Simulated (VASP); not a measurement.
# Ca (R-3m) in VASP: a series of runs

Runs on Ca. Level: PBEsol. Tasks: single point, relaxation of cell and atoms.

Everything below comes from runs of VASP 6.6.1. Logs are shortened: lines on timing, memory, paths and dates and some standing lists are left out, and cuts for length are marked.

**1. The cell of the first run**

Symmetry: R-3m, No. 166, trigonal system. Conventional cell: a = 4.833 Å, b = 4.833 Å, c = 13.443 Å, α = 90.00°, β = 90.00°, γ = 120.00°. Ca (site symmetry 3m) has 6 Ca at 3.23 to 3.98 Å within 4.3 Å.

**2. Single point, PBEsol**

The input, INCAR:

```
SYSTEM = Ca
PREC     = Accurate       ! precision mode
ENCUT    = 520            ! plane-wave cutoff, eV
EDIFF    = 1E-6           ! SCF threshold, eV
ISMEAR   = 0              ! smearing method
SIGMA    = 0.1            ! smearing width, eV
LREAL    = .FALSE.        ! projectors in reciprocal space
LASPH    = .TRUE.         ! aspherical terms in the spheres
NELM     = 80             ! most SCF steps
ALGO     = Fast           ! electronic algorithm
ISIF     = 2              ! what is computed and relaxed
LWAVE    = .FALSE.        ! write WAVECAR
LCHARG   = .TRUE.         ! write CHGCAR
GGA      = PS             ! functional
LELF     = .TRUE.         ! ELF
LVHAR    = .TRUE.       
NBANDS   = 17             ! bands
```

The input, KPOINTS:

```
regular mesh
0
G
  6 6 6
  0 0 0
```

The input, POSCAR:

```
Ca
1.0
    2.4164811538      1.3951560447      4.4810745805
   -2.4164811538      1.3951560447      4.4810745805
    0.0000000000     -2.7903120893      4.4810745805
Ca
2
Direct
    0.2275400000      0.2275400000      0.2275400000
    0.7724600000      0.7724600000      0.7724600000
```

Potentials or basis: VASP PAW PBE potentials, release 64 (Ca_sv).

Started as:

```sh
$ cat potpaw_PBE.64/Ca_sv/POTCAR > POTCAR
$ mpirun -np 1 vasp_std > vasp.out
```

OUTCAR:

```text
SYSTEM = Ca
   PREC = Accurate
   ENCUT = 520
   EDIFF = 1E-6
   ISMEAR = 0
   LREAL = .FALSE.
   LASPH = .TRUE.
   NELM = 80
   ISIF = 2
   GGA = PS

 ion  position               nearest neighbor table
   1  0.228  0.228  0.228-
   2  0.772  0.772  0.772-

  LATTYP: Found a trigonal (rhomboedric) cell.
 ALAT       =     5.2788134038
 COS(alpha) =     0.5808936906

  Lattice vectors:

 A1 = (   2.4164811538,   1.3951560447,   4.4810745805)
 A2 = (  -2.4164811538,   1.3951560447,   4.4810745805)
 A3 = (   0.0000000000,  -2.7903120893,   4.4810745805)

Analysis of symmetry for initial positions (statically):
=====================================================================
 Subroutine PRICEL returns:
 Original cell was already a primitive cell.

 Routine SETGRP: Setting up the symmetry group for a
 trigonal (rhombohedral) supercell.

 Subroutine GETGRP returns: Found 12 space group operations
 (whereof 12 operations were pure point group operations)
 out of a pool of 12 trial point group operations.

The static configuration has the point symmetry D_3d.

Analysis of symmetry for dynamics (positions and initial velocities):
=====================================================================
 Subroutine PRICEL returns:
 Original cell was already a primitive cell.

 Routine SETGRP: Setting up the symmetry group for a
 trigonal (rhombohedral) supercell.

 Subroutine GETGRP returns: Found 12 space group operations
 (whereof 12 operations were pure point group operations)
 out of a pool of 12 trial point group operations.

The dynamic configuration has the point symmetry D_3d.

 Subroutine INISYM returns: Found 12 space group operations
 (whereof 12 operations are pure point group operations),
 and found     1 'primitive' translations

----------------------------------------------------------------------------------------

                                     Primitive cell

  volume of cell :      90.6441

  direct lattice vectors                    reciprocal lattice vectors
     2.416481154  1.395156045  4.481074580     0.206912435  0.119460950  0.074386919
    -2.416481154  1.395156045  4.481074580    -0.206912435  0.119460950  0.074386919
     0.000000000 -2.790312089  4.481074580     0.000000000 -0.238921900  0.074386919

  length of vectors
     5.278813404  5.278813404  5.278813404     0.250234067  0.250234067  0.250234067

  position of ions in fractional coordinates (direct lattice)
     0.227540000  0.227540000  0.227540000
     0.772460000  0.772460000  0.772460000

  ion indices of the primitive-cell ions
   primitive index   ion index
                 1           1
                 2           2

----------------------------------------------------------------------------------------

 KPOINTS: regular mesh

Automatic generation of k-mesh.
 Grid dimensions read from file:
 generate k-points for:    6    6    6

 Generating k-lattice:

  Cartesian coordinates                     Fractional coordinates (reciprocal lattice)
     0.034485406  0.019910158  0.012397820     0.166666667  0.000000000  0.000000000
    -0.034485406  0.019910158  0.012397820     0.000000000  0.166666667  0.000000000
     0.000000000 -0.039820317  0.012397820     0.000000000  0.000000000  0.166666667

  Length of vectors
     0.041705678  0.041705678  0.041705678

  Shift w.r.t. Gamma in fractional coordinates (k-lattice)
     0.000000000  0.000000000  0.000000000

 Subroutine IBZKPT returns following result:
 ===========================================

 Found     32 irreducible k-points:

 Following reciprocal coordinates:
            Coordinates               Weight
  0.000000  0.000000  0.000000      1.000000
  0.166667 -0.000000 -0.000000      6.000000
  0.333333  0.000000 -0.000000      6.000000
  0.500000  0.000000 -0.000000      3.000000
  0.166667  0.166667 -0.000000      6.000000
  0.333333  0.166667 -0.000000     12.000000
[... 16 lines left out ...]
  0.500000  0.500000  0.166667      6.000000
 -0.333333  0.500000  0.166667     12.000000
 [... further k-points ...]
   k-points           NKPTS =     32   k-points in BZ     NKDIM =     32   number of bands    NBANDS=     17
   number of dos      NEDOS =    301   number of ions     NIONS =      2
   total plane-waves  NPLWV =  64000
   dimension x,y,z NGX =    40 NGY =   40 NGZ =   40
   dimension x,y,z NGXF=    80 NGYF=   80 NGZF=   80
   ions per type =               2
   NGX,Y,Z   is equivalent  to a cutoff of  12.60, 12.60, 12.60 a.u.
   NGXF,Y,Z  is equivalent  to a cutoff of  25.19, 25.19, 25.19 a.u.
 SYSTEM =  Ca
   PREC   = accura    normal or accurate (medium, high low for compatibility)
   ISTART =      0    job   : 0-new  1-cont  2-samecut
   ICHARG =      2    charge: 1-file 2-atom 10-const
   ISPIN  =      1    spin polarized calculation?
   LNONCOLLINEAR =      F non collinear calculations
   LSORBIT =      F    spin-orbit coupling
   LASPH  =      T    aspherical Exc in radial PAW
   ENCUT  =  520.0 eV  38.22 Ry    6.18 a.u.   9.82  9.82  9.82*2*pi/ulx,y,z
   NELM   =     80;   NELMIN=  2; NELMDL= -5     # of ELM steps
   EDIFF  = 0.1E-05   stopping-criterion for ELM
   LREAL  =      F    real-space projection
   EDIFFG = 0.1E-04   stopping-criterion for IOM
   NSW    =      0    number of steps for IOM
   IBRION =     -1    ionic relax: 0-MD 1-quasi-New 2-CG
   NFREE  =      0    steps in history (QN), initial steepest desc. (CG)
   ISIF   =      2    stress and relaxation
   ISYM   =      2    0-nonsym 1-usesym 2-fastsym
   POTIM  = 0.5000    time-step for ionic-motion
   TEBEG  =    0.0;   TEEND  =   0.0 temperature during run
   PSTRESS=    0.0 pullay stress
   NELECT =      20.0000    total number of electrons
   NUPDOWN=      -1.0000    fix difference up-down
   EMIN   =  10.00;   EMAX   =-10.00  energy-range for DOS
   EFERMI =   0.00;   METHOD = LEGACY
   ISMEAR =     0;   SIGMA  =   0.10  broadening in eV -4-tet -1-fermi 0-gaus
   EFERMI_NEDOS =   21; number of points for ismear=-14 and -15
   IALGO  =     68    algorithm
   IMIX   =      4    mixing-type and parameters
     AMIX     =   0.40;   BMIX     =  1.00
     AMIX_MAG =   1.60;   BMIX_MAG =  1.00
  volume/ion in A,a.u.               =      45.32       305.85
  Fermi-wavevector in a.u.,A,eV,Ry     =   0.989247  1.869407 13.314805  0.978611
  Thomas-Fermi vector in A             =   2.120833
   LORBIT       =      0    0 simple, 1 ext, 2 COOP (PROOUT), +10 PAW based schemes
   GGA     = PS    functional components
   LHFCALC =     F    Hartree Fock is set to
   AEXX    =    0.0000 exact exchange contribution
   IVDW    =     0    specifies the selected vdW correction
   LEPSILON=     F    determine dielectric tensor
   LRPA    =     F    only Hartree local field effects (RPA)
 non-spin polarized calculation
 RMM-DIIS sequential band-by-band and
 Gauss-broadening in eV      SIGMA  =   0.10
  energy-cutoff  :      520.00
  volume of cell :       90.64
 maximum number of plane-waves:      2457
   NGX = 19   NGY = 19   NGZ = 19

 number of electron      20.0000001 magnetization

 Free energy of the ion-electron system (eV)
  ---------------------------------------------------
  ext. energy  EPLUGINS =         0.00000000
  ---------------------------------------------------
  free energy    TOTEN  =        -3.06362485 eV

  energy without entropy =       -3.05299605  energy(sigma->0) =       -3.05831045

 E-fermi :   1.5232     XC(G=0):  -7.5447

 val. band max:        1.5028446354   @ k =  -0.1667   0.1667   0.1667
 cond. band min:       1.5384735669   @ k =   0.3333   0.1667  -0.0000
 fundamental gap:      0.0356289314
 Fermi energy:         1.5231732898

 k-point     1 :       0.0000    0.0000    0.0000
  band No.  band energies     occupation
      1     -40.6715      2.00000
      2     -40.5941      2.00000
      3     -21.8124      2.00000
      4     -21.8124      2.00000
      5     -21.7815      2.00000
      6     -21.6324      2.00000
[... 9 lines left out ...]
     16       5.3583      0.00000
     17       5.3720      0.00000

 k-point     2 :       0.1667   -0.0000   -0.0000
  band No.  band energies     occupation
      1     -40.6667      2.00000
      2     -40.5987      2.00000
      3     -21.8164      2.00000
      4     -21.8150      2.00000
      5     -21.7836      2.00000
      6     -21.6312      2.00000
[... 9 lines left out ...]
     16       4.9775      0.00000
     17       5.0418      0.00000

 k-point     3 :       0.3333    0.0000   -0.0000
  band No.  band energies     occupation
      1     -40.6542      2.00000
      2     -40.6109      2.00000
      3     -21.8249      2.00000
      4     -21.8200      2.00000
      5     -21.7863      2.00000
      6     -21.6337      2.00000
[... 9 lines left out ...]
     16       4.2899      0.00000
     17       4.4319      0.00000

 k-point     4 :       0.5000    0.0000   -0.0000
  band No.  band energies     occupation
      1     -40.6437      2.00000
      2     -40.6213      2.00000
      3     -21.8292      2.00000
      4     -21.8225      2.00000
      5     -21.7874      2.00000
      6     -21.6364      2.00000
[... 9 lines left out ...]
     16       4.0072      0.00000
     17       4.3125      0.00000
[... 343 lines left out ...]
      1     -40.6453      2.00000
      2     -40.6196      2.00000
      3     -21.8452      2.00000
      4     -21.8280      2.00000
      5     -21.8094      2.00000
      6     -21.6112      2.00000
[... 9 lines left out ...]
     16       4.2490      0.00000
     17       4.5112      0.00000

 k-point    23 :       0.5000    0.5000    0.1667
  band No.  band energies     occupation
      1     -40.6527      2.00000
      2     -40.6123      2.00000
      3     -21.8503      2.00000
      4     -21.8329      2.00000
      5     -21.8046      2.00000
      6     -21.6160      2.00000
[... 9 lines left out ...]
     16       4.1033      0.00000
     17       4.2674      0.00000

 k-point    24 :      -0.3333    0.5000    0.1667
  band No.  band energies     occupation
      1     -40.6441      2.00000
      2     -40.6208      2.00000
      3     -21.8571      2.00000
      4     -21.8427      2.00000
      5     -21.8062      2.00000
      6     -21.6144      2.00000
[... 9 lines left out ...]
     16       4.0527      0.00000
     17       4.2382      0.00000

 [... further k-points ...]

------------------------ aborting loop because EDIFF is reached ----------------------------------------

  FORCE on cell =-STRESS in cart. coord.  units (eV):
  Direction    XX          YY          ZZ          XY          YZ          ZX
  --------------------------------------------------------------------------------------
  -------------------------------------------------------------------------------------
  Total        0.0102842      0.0102842     -0.4427591      0.0000000     -0.0000000      0.0000000
  in kB        0.1817781      0.1817781     -7.8259744      0.0000000     -0.0000000      0.0000000
  external PRESSURE =      -2.4874727 kB  Pullay stress =       0.0000000 kB

 VOLUME and BASIS-vectors are now :
 -----------------------------------------------------------------------------
  energy-cutoff  :      520.00
  volume of cell :       90.64
      direct lattice vectors                 reciprocal lattice vectors
     2.416481154  1.395156045  4.481074580     0.206912435  0.119460950  0.074386919
    -2.416481154  1.395156045  4.481074580    -0.206912435  0.119460950  0.074386919
     0.000000000 -2.790312089  4.481074580     0.000000000 -0.238921900  0.074386919

 POSITION                                       TOTAL-FORCE (eV/Angst)
 -----------------------------------------------------------------------------------
      0.00000      0.00000      3.05887         0.000000      0.000000      1.406517
      0.00000      0.00000     10.38435         0.000000     -0.000000     -1.406517
 -----------------------------------------------------------------------------------
    total drift:                               -0.000000      0.000000     -0.000000

  FREE ENERGIE OF THE ION-ELECTRON SYSTEM (eV)
  ---------------------------------------------------
  free  energy   TOTEN  =        -3.0636248494 eV

  energy  without entropy=       -3.0529960486  energy(sigma->0) =       -3.05831045
```

It took 92 s on 1 thread of Intel Xeon 6975P-C (Granite Rapids), shared host; peak memory 0.24 GiB.

What came out:

| Property | Result |
| --- | --- |
| Free energy | -3.0636 eV |
| Pressure | -0.2 GPa |
| Largest force | 1.407 eV/Å |
| Band gap on the k mesh | zero (bands 10 and 11 overlap by 0.82 eV) |

Forces in eV/Å, atoms in the order of the input:
```
Ca   0.000  0.000  1.407
Ca   0.000  0.000 -1.407
```

Stress tensor (GPa, compression positive):
```
 0.02  0.00  0.00
 0.00  0.02  0.00
 0.00  0.00 -0.78
```

Caveat: the PAW data sets were made with another functional, which shifts forces and pressure a little.

(Part 1 of 2 ends here.)

The gap in the log of VASP goes by the Fermi energy; the results here count the filled bands.